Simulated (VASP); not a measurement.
# Ir (P-1) in VASP: further runs

Ir is run at these levels: PBEsol; tasks: single point.

Everything below comes from runs of VASP 6.6.1. Logs are shortened: lines on timing, memory, paths and dates and some standing lists are left out, and cuts for length are marked.

### 1 The cell of the first run

The typed cell holds 1 atom: a = 2.709 Å, b = 2.712 Å, c = 2.745 Å, α = 58.37°, β = 59.35°, γ = 59.81°.

### 2 Single point, PBEsol

The input, INCAR:

```
ALGO     = Normal         # electronic algorithm
EDIFF    = 1E-6           # SCF threshold, eV
ENCUT    = 500            # plane-wave cutoff, eV
GGA      = PS             # functional
GGA_COMPAT= F            
ISIF     = 2              # what is computed and relaxed
ISMEAR   = -1             # smearing method
LASPH    = T              # aspherical terms in the spheres
LCHARG   = F              # write CHGCAR
LREAL    = F              # projectors in reciprocal space
LWAVE    = F              # write WAVECAR
NBANDS   = 10             # bands
NELM     = 120            # most SCF steps
PREC     = Accurate       # precision mode
SIGMA    = 0.1            # smearing width, eV
```

The input, KPOINTS:

```
k-points
0
Gamma
  9 9 9
```

The input, POSCAR:

```
Ir
1.0
    0.0188784307      1.9282654698      1.9027381577
    1.9443785248      0.0319865108      1.8896300776
    1.9555897769      1.9263786251      0.0207652754
Ir
1
Direct
    0.0000000000      0.0000000000      0.0000000000
```

Potentials or basis: VASP PAW PBE potentials, release 64 (Ir).

On the command line:

```
$ cat potpaw_PBE.64/Ir/POTCAR > POTCAR
$ mpirun -np 1 vasp_std > vasp.out
```

OUTCAR:

```text
EDIFF = 1E-6
   ENCUT = 500
   GGA = PS
   ISIF = 2
   ISMEAR = -1
   LASPH = T
   LREAL = F
   NELM = 120
   PREC = Accurate

 ion  position               nearest neighbor table
   1  0.000  0.000  0.000-

  LATTYP: Found a triclinic cell.
 ALAT       =     2.7004955709
 B/A-ratio  =     2.4517323344
 C/A-ratio  =     2.6639655246
 COS(alpha) =     0.0005010816
 COS(beta)  =     0.5674802887
 COS(gamma) =     0.8164592804

  Lattice vectors:

 A1 = (  -1.9367113462,   0.0018868447,   1.8819728823)
 A2 = (  -3.8433330096,   3.8264312735,   3.7978191201)
 A3 = (  -3.9223908059,  -5.7471493645,   1.8273342514)

Analysis of symmetry for initial positions (statically):
=====================================================================
 Subroutine PRICEL returns:
 Original cell was already a primitive cell.

 Routine SETGRP: Setting up the symmetry group for a
 triclinic supercell.

 Subroutine GETGRP returns: Found  2 space group operations
 (whereof  2 operations were pure point group operations)
 out of a pool of  2 trial point group operations.

The static configuration has the point symmetry S_2 .

Analysis of symmetry for dynamics (positions and initial velocities):
=====================================================================
 Subroutine PRICEL returns:
 Original cell was already a primitive cell.

 Routine SETGRP: Setting up the symmetry group for a
 triclinic supercell.

 Subroutine GETGRP returns: Found  2 space group operations
 (whereof  2 operations were pure point group operations)
 out of a pool of  2 trial point group operations.

The dynamic configuration has the point symmetry S_2 .

 Subroutine INISYM returns: Found  2 space group operations
 (whereof  2 operations are pure point group operations),
 and found     1 'primitive' translations

----------------------------------------------------------------------------------------

                                     Primitive cell

  volume of cell :      13.9869

  direct lattice vectors                    reciprocal lattice vectors
     0.018878431  1.928265470  1.902738158    -0.260205707  0.261312950  0.263321327
     1.944378525  0.031986511  1.889630078     0.259195791 -0.266004299  0.267001370
     1.955589777  1.926378625  0.020765275     0.256156762  0.261956712 -0.268012663

  length of vectors
     2.709054561  2.711518544  2.745122434     0.453133081  0.457417180  0.453947567

  position of ions in fractional coordinates (direct lattice)
     0.000000000  0.000000000  0.000000000

  ion indices of the primitive-cell ions
   primitive index   ion index
                 1           1

----------------------------------------------------------------------------------------

 KPOINTS: k-points

Automatic generation of k-mesh.
 Grid dimensions read from file:
 generate k-points for:    9    9    9

 Generating k-lattice:

  Cartesian coordinates                     Fractional coordinates (reciprocal lattice)
    -0.028911745  0.029034772  0.029257925     0.111111111  0.000000000  0.000000000
     0.028799532 -0.029556033  0.029666819     0.000000000  0.111111111 -0.000000000
     0.028461862  0.029106301 -0.029779185     0.000000000  0.000000000  0.111111111

  Length of vectors
     0.050348120  0.050824131  0.050438619

  Shift w.r.t. Gamma in fractional coordinates (k-lattice)
     0.000000000  0.000000000  0.000000000

 Subroutine IBZKPT returns following result:
 ===========================================

 Found    365 irreducible k-points:

 Following reciprocal coordinates:
            Coordinates               Weight
  0.000000  0.000000  0.000000      1.000000
  0.111111 -0.000000  0.000000      2.000000
  0.222222 -0.000000  0.000000      2.000000
  0.333333  0.000000 -0.000000      2.000000
  0.444444 -0.000000  0.000000      2.000000
  0.000000  0.111111  0.000000      2.000000
[... 16 lines left out ...]
 -0.111111  0.222222 -0.000000      2.000000
 -0.000000  0.333333  0.000000      2.000000
 [... further k-points ...]
   k-points           NKPTS =    365   k-points in BZ     NKDIM =    365   number of bands    NBANDS=     10
   number of dos      NEDOS =    301   number of ions     NIONS =      1
   total plane-waves  NPLWV =   8000
   dimension x,y,z NGX =    20 NGY =   20 NGZ =   20
   dimension x,y,z NGXF=    40 NGYF=   40 NGZF=   40
   ions per type =               1
   NGX,Y,Z   is equivalent  to a cutoff of  12.27, 12.26, 12.11 a.u.
   NGXF,Y,Z  is equivalent  to a cutoff of  24.55, 24.52, 24.22 a.u.
 SYSTEM =  unknown system
   PREC   = accura    normal or accurate (medium, high low for compatibility)
   ISTART =      0    job   : 0-new  1-cont  2-samecut
   ICHARG =      2    charge: 1-file 2-atom 10-const
   ISPIN  =      1    spin polarized calculation?
   LNONCOLLINEAR =      F non collinear calculations
   LSORBIT =      F    spin-orbit coupling
   LASPH  =      T    aspherical Exc in radial PAW
   ENCUT  =  500.0 eV  36.75 Ry    6.06 a.u.   4.94  4.94  5.00*2*pi/ulx,y,z
   NELM   =    120;   NELMIN=  2; NELMDL= -5     # of ELM steps
   EDIFF  = 0.1E-05   stopping-criterion for ELM
   LREAL  =      F    real-space projection
   EDIFFG = 0.1E-04   stopping-criterion for IOM
   NSW    =      0    number of steps for IOM
   IBRION =     -1    ionic relax: 0-MD 1-quasi-New 2-CG
   NFREE  =      0    steps in history (QN), initial steepest desc. (CG)
   ISIF   =      2    stress and relaxation
   ISYM   =      2    0-nonsym 1-usesym 2-fastsym
   POTIM  = 0.5000    time-step for ionic-motion
   TEBEG  =    0.0;   TEEND  =   0.0 temperature during run
   PSTRESS=    0.0 pullay stress
   NELECT =       9.0000    total number of electrons
   NUPDOWN=      -1.0000    fix difference up-down
   EMIN   =  10.00;   EMAX   =-10.00  energy-range for DOS
   EFERMI =   0.00;   METHOD = LEGACY
   ISMEAR =    -1;   SIGMA  =   0.10  broadening in eV -4-tet -1-fermi 0-gaus
   EFERMI_NEDOS =   21; number of points for ismear=-14 and -15
   IALGO  =     38    algorithm
   IMIX   =      4    mixing-type and parameters
     AMIX     =   0.40;   BMIX     =  1.00
     AMIX_MAG =   1.60;   BMIX_MAG =  1.00
  volume/ion in A,a.u.               =      13.99        94.39
  Fermi-wavevector in a.u.,A,eV,Ry     =   1.413345  2.670835 27.178240  1.997544
  Thomas-Fermi vector in A             =   2.535000
   LORBIT       =      0    0 simple, 1 ext, 2 COOP (PROOUT), +10 PAW based schemes
   GGA     = PS    functional components
   LHFCALC =     F    Hartree Fock is set to
   AEXX    =    0.0000 exact exchange contribution
   IVDW    =     0    specifies the selected vdW correction
   LEPSILON=     F    determine dielectric tensor
   LRPA    =     F    only Hartree local field effects (RPA)
 non-spin polarized calculation
  energy-cutoff  :      500.00
  volume of cell :       13.99
 maximum number of plane-waves:       366
   NGX =  9   NGY =  9   NGZ =  9

 number of electron       9.0000001 magnetization

 Free energy of the ion-electron system (eV)
  ---------------------------------------------------
  ext. energy  EPLUGINS =         0.00000000
  ---------------------------------------------------
  free energy    TOTEN  =        -9.83490232 eV

  energy without entropy =       -9.81410202  energy(sigma->0) =       -9.82450217

 E-fermi :  10.3252     XC(G=0): -14.1690

 val. band max:       10.2962298666   @ k =  -0.0000   0.0000   0.3333
 cond. band min:      10.3388784492   @ k =  -0.4444  -0.1111   0.4444
 fundamental gap:      0.0426485826
 Fermi energy:        10.3252475447

 k-point     1 :       0.0000    0.0000    0.0000
  band No.  band energies     occupation
      1      -0.8685      2.00000
      2       6.2053      2.00000
      3       6.4764      2.00000
      4       6.7417      2.00000
      5       9.0117      2.00000
      6       9.4549      1.99967
      7      24.7557      0.00000
      8      29.7876      0.00000
      9      30.3862      0.00000
     10      31.0023      0.00000

 k-point     2 :       0.1111   -0.0000    0.0000
  band No.  band energies     occupation
      1      -0.3246      2.00000
      2       6.1984      2.00000
      3       6.4192      2.00000
      4       6.9819      2.00000
      5       8.9025      2.00000
      6       9.3020      1.99993
      7      25.6704      0.00000
      8      28.1761      0.00000
      9      30.7160      0.00000
     10      31.8524      0.00000

 k-point     3 :       0.2222   -0.0000    0.0000
  band No.  band energies     occupation
      1       1.0215      2.00000
      2       5.8877      2.00000
      3       6.6090      2.00000
      4       7.3048      2.00000
      5       9.1019      1.99999
      6       9.3505      1.99988
      7      25.0140      0.00000
      8      27.3023      0.00000
      9      33.1164      0.00000
     10      34.1197      0.00000

 k-point     4 :       0.3333    0.0000   -0.0000
  band No.  band energies     occupation
      1       2.0497      2.00000
      2       6.3295      2.00000
      3       6.8501      2.00000
      4       7.0754      2.00000
      5      10.1418      1.72449
      6      10.2890      1.17910
      7      21.7816      0.00000
      8      25.9701      0.00000
      9      32.7549      0.00000
     10      33.5856      0.00000
[... 222 lines left out ...]
 k-point    22 :      -0.2222    0.2222   -0.0000
  band No.  band energies     occupation
      1       3.4616      2.00000
      2       5.3089      2.00000
      3       6.2407      2.00000
      4       7.7107      2.00000
      5       8.4279      2.00000
      6      12.4865      0.00000
      7      23.5121      0.00000
      8      26.6684      0.00000
      9      28.4277      0.00000
     10      32.5032      0.00000

 k-point    23 :      -0.1111    0.2222   -0.0000
  band No.  band energies     occupation
      1       1.9832      2.00000
      2       5.6259      2.00000
      3       6.9746      2.00000
      4       7.1188      2.00000
      5       8.4679      2.00000
      6      10.5932      0.12840
      7      24.6638      0.00000
      8      27.9376      0.00000
      9      30.9837      0.00000
     10      32.2882      0.00000

 k-point    24 :      -0.0000    0.3333    0.0000
  band No.  band energies     occupation
      1       2.1084      2.00000
      2       6.4796      2.00000
      3       6.8842      2.00000
      4       6.9392      2.00000
      5      10.1212      1.76990
      6      10.2441      1.38473
      7      21.9821      0.00000
      8      26.0153      0.00000
      9      32.8097      0.00000
     10      33.2702      0.00000

 [... further k-points ...]

------------------------ aborting loop because EDIFF is reached ----------------------------------------

  FORCE on cell =-STRESS in cart. coord.  units (eV):
  Direction    XX          YY          ZZ          XY          YZ          ZX
  --------------------------------------------------------------------------------------
  -------------------------------------------------------------------------------------
  Total       -0.3240330      0.2925856      0.7704880     -0.3969885     -0.5172893     -0.1048835
  in kB      -37.1173877     33.5151525     88.2580032    -45.4743087    -59.2545497    -12.0142091
  external PRESSURE =      28.2185893 kB  Pullay stress =       0.0000000 kB

 VOLUME and BASIS-vectors are now :
 -----------------------------------------------------------------------------
  energy-cutoff  :      500.00
  volume of cell :       13.99
      direct lattice vectors                 reciprocal lattice vectors
     0.018878431  1.928265470  1.902738158    -0.260205707  0.261312950  0.263321327
     1.944378525  0.031986511  1.889630078     0.259195791 -0.266004299  0.267001370
     1.955589777  1.926378625  0.020765275     0.256156762  0.261956712 -0.268012663

 POSITION                                       TOTAL-FORCE (eV/Angst)
 -----------------------------------------------------------------------------------
      0.00000      0.00000      0.00000         0.000000     -0.000000      0.000000
 -----------------------------------------------------------------------------------
    total drift:                                0.000000      0.000000      0.000000

  FREE ENERGIE OF THE ION-ELECTRON SYSTEM (eV)
  ---------------------------------------------------
  free  energy   TOTEN  =        -9.8349023245 eV

  energy  without entropy=       -9.8141020197  energy(sigma->0) =       -9.82450217
```

It took 47 s on 1 thread of Intel Xeon (Emerald Rapids), shared host; peak memory 0.17 GiB.

Results:

| Quantity | Value |
| --- | --- |
| Free energy | -9.8349 eV |
| Pressure | 2.8 GPa |
| Band gap on the k mesh | zero (an odd number of electrons rules out a gap without spin polarisation) |

Caveat: the stress differs along the axes, from -4 to 9 GPa; the PAW data sets were made with another functional, which shifts forces and pressure a little; spin-orbit coupling is left out, which moves the levels of the heavy elements.

### 3 Single point, PBEsol

This run uses another cell than the first one, of 14.06 Å³/atom.

The input, INCAR:

```
PREC = Accurate
ENCUT = 500
EDIFF = 1E-6
ISMEAR = -1
SIGMA = 0.1
LREAL = False
LASPH = True
NELM = 120
ALGO = Normal
ISIF = 2
LWAVE = False
LCHARG = True
GGA = PS
LELF = True
LVHAR = True
NBANDS = 10
GGA_COMPAT = False
```

The input, KPOINTS:

```
Automatic mesh
0
Gamma
  9 9 9
```

The input, POSCAR:

```
Ir
1.0
    0.0189100000      1.9314900000      1.9059200000
    1.9476300000      0.0320400000      1.8927900000
    1.9588600000      1.9296000000      0.0208000000
Ir
1
Direct
    0.0000000000      0.0000000000      0.0000000000
```

Potentials or basis: VASP PAW PBE potentials, release 64 (Ir).

On the command line:

```
$ cat potpaw_PBE.64/Ir/POTCAR > POTCAR
$ mpirun -np 1 vasp_std > vasp.out
```

OUTCAR:

```text
PREC = Accurate
   ENCUT = 500
   EDIFF = 1E-6
   ISMEAR = -1
   LREAL = False
   LASPH = True
   NELM = 120
   ISIF = 2
   GGA = PS

 ion  position               nearest neighbor table
   1  0.000  0.000  0.000-

  LATTYP: Found a triclinic cell.
 ALAT       =     2.7050114582
 B/A-ratio  =     2.4517323345
 C/A-ratio  =     2.6639655246
 COS(alpha) =     0.0005010816
 COS(beta)  =     0.5674802887
[... 493 lines left out ...]
      7      21.8585      0.00000
      8      25.9070      0.00000
      9      32.6543      0.00000
     10      33.1142      0.00000

 [... further k-points ...]

------------------------ aborting loop because EDIFF is reached ----------------------------------------

  FORCE on cell =-STRESS in cart. coord.  units (eV):
  Direction    XX          YY          ZZ          XY          YZ          ZX
  --------------------------------------------------------------------------------------
  -------------------------------------------------------------------------------------
  Total       -0.4922131      0.1181674      0.5918334     -0.3910630     -0.5097792     -0.1031357
  in kB      -56.1002116     13.4681774     67.4544691    -44.5715832    -58.1023149    -11.7549416
  external PRESSURE =       8.2741450 kB  Pullay stress =       0.0000000 kB

 VOLUME and BASIS-vectors are now :
 -----------------------------------------------------------------------------
  energy-cutoff  :      500.00
  volume of cell :       14.06
      direct lattice vectors                 reciprocal lattice vectors
     0.018910000  1.931490000  1.905920000    -0.259771306  0.260876701  0.262881725
     1.947630000  0.032040000  1.892790000     0.258763076 -0.265560218  0.266555624
     1.958860000  1.929600000  0.020800000     0.255729121  0.261519388 -0.267565229

 POSITION                                       TOTAL-FORCE (eV/Angst)
 -----------------------------------------------------------------------------------
      0.00000      0.00000      0.00000         0.000000      0.000000      0.000000
 -----------------------------------------------------------------------------------
    total drift:                                0.000000      0.000000      0.000000

  FREE ENERGIE OF THE ION-ELECTRON SYSTEM (eV)
  ---------------------------------------------------
  free  energy   TOTEN  =        -9.8357443901 eV

  energy  without entropy=       -9.8146416571  energy(sigma->0) =       -9.82519302
```

It took 48 s on 1 thread of Intel Xeon 8481C, shared host; peak memory 0.17 GiB.

Results:

* Free energy: -9.8357 eV
* Pressure: 0.8 GPa
* Band gap on the k mesh: zero (an odd number of electrons rules out a gap without spin polarisation)

Stress tensor (GPa, compression positive):
```
-5.61 -4.46 -1.18
-4.46  1.35 -5.81
-1.18 -5.81  6.75
```

Levels at points of the mesh, in eV from the Fermi level:
```csv
k point,band 2,band 3,band 4,band 5,band 6,band 7
"(0.00, 0.00, 0.00)",-4.09,-3.82,-3.56,-1.30,-0.86,14.44
```

Caveat: the stress differs along the axes, from -6 to 7 GPa; the PAW data sets were made with another functional, which shifts forces and pressure a little; spin-orbit coupling is left out, which moves the levels of the heavy elements.

The gap in the log of VASP goes by the Fermi energy; the results here count the filled bands.